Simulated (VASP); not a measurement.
Set up this calculation in VASP 6.6.1, as the native input.

```
Task                   : single point
Functional             : PBEsol
Potentials or basis    : VASP PAW PBE potentials, release 64 (In_d, Se)
Cutoff                 : 520 eV
k mesh                 : 12 × 12 × 2
Occupations            : gaussian, width 0.02 eV
Spin                   : no spin polarisation
Dipole correction      : no
Further INCAR settings : ALGO = Normal; EDIFF = 1e-07; NBANDS = 48
```

The structure of InSe lies in POSCAR:

```
InSe
1.0
    4.0058745417     -0.0000000029      0.0000000000
   -2.0029372684      3.4691891189      0.0000000000
    0.0000000000      0.0000000000     16.9980231208
In Se
4 4
Direct
    0.3333333333      0.6666666667      0.3316827683
    0.6666666667      0.3333333333      0.8316827683
    0.6666666667      0.3333333333      0.6683172317
    0.3333333333      0.6666666667      0.1683172317
    0.3333333333      0.6666666667      0.5930667397
    0.6666666667      0.3333333333      0.0930667397
    0.6666666667      0.3333333333      0.4069332603
    0.3333333333      0.6666666667      0.9069332603
```

These files were run (other wordings do the same):

INCAR

```
  PREC = Accurate
  ENCUT = 520
  EDIFF = 1E-7
  ISMEAR = 0
  SIGMA = 0.02
  LREAL = F
  LASPH = T
  NELM = 100
  ALGO = Normal
  ISIF = 2
  LWAVE = F
  LCHARG = F
  GGA = PS
  NBANDS = 48
```

KPOINTS

```
Automatic mesh
0
Gamma
  12 12 2
```

Potentials or basis: VASP PAW PBE potentials, release 64 (In_d, Se).

Launch:

```sh
$ cat potpaw_PBE.64/In_d/POTCAR potpaw_PBE.64/Se/POTCAR > POTCAR
$ mpirun -np 1 vasp_std > vasp.out
```

Results of the run:

| Item | Value |
| --- | --- |
| Pressure | 0.1 GPa |
| Largest force | 0.019 eV/Å |
| Band gap on the k mesh | 0.42 eV |

Caveat: the PAW data sets were made with another functional, which shifts forces and pressure a little; spin-orbit coupling is left out, which moves the levels of the heavy elements; this functional lacks dispersion, which binds layers or chains, so the pressure and a relaxed spacing across them are unreliable.

Wall time 9.2 min on 1 thread of Intel(R) Xeon(R) Processor (Emerald Rapids), with other jobs on the host, peak memory 0.54 GiB.
